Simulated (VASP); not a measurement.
Set up this calculation in VASP 6.6.1, as the native input.

```
Task                   : single point
Functional             : PBE
Potentials or basis    : VASP PAW PBE potentials, release 64 (Co)
Cutoff                 : 600 eV
k mesh                 : 12 × 12 × 12
Occupations            : fermi-dirac, width 0.1 eV
Spin                   : no spin polarisation
Dipole correction      : no
Further INCAR settings : ALGO = Normal; EDIFF = 1e-06; NBANDS = 10
```

The structure of Co lies in POSCAR:

```
Co
1.0
    0.0000000000      1.7250000000      1.7250000000
    1.7250000000      0.0000000000      1.7250000000
    1.7250000000      1.7250000000      0.0000000000
Co
1
Direct
    0.0000000000      0.0000000000      0.0000000000
```

The input as run:

INCAR

```
PREC     = Accurate       # precision mode
ENCUT    = 600            # plane-wave cutoff, eV
EDIFF    = 1E-6           # SCF threshold, eV
ISMEAR   = -1             # smearing method
SIGMA    = 0.1            # smearing width, eV
LREAL    = F              # projectors in reciprocal space
LASPH    = T              # aspherical terms in the spheres
NELM     = 120            # most SCF steps
ALGO     = Normal         # electronic algorithm
ISIF     = 2              # what is computed and relaxed
LWAVE    = F              # write WAVECAR
LCHARG   = F              # write CHGCAR
GGA      = PE             # functional
NBANDS   = 10             # bands
GGA_COMPAT= F
```

KPOINTS

```
Automatic mesh
0
Gamma
  12 12 12
```

Potentials or basis: VASP PAW PBE potentials, release 64 (Co).

Launch:

```console
$ cat potpaw_PBE.64/Co/POTCAR > POTCAR
$ mpirun -np 1 vasp_std > vasp.out
```

It gave:

```
Pressure : 0.8 GPa
```

Caveat: the run has no spin polarisation.

It took 6.6 s on 1 thread of Intel Xeon 6975P-C, with other jobs on the host, peak memory 0.13 GiB.
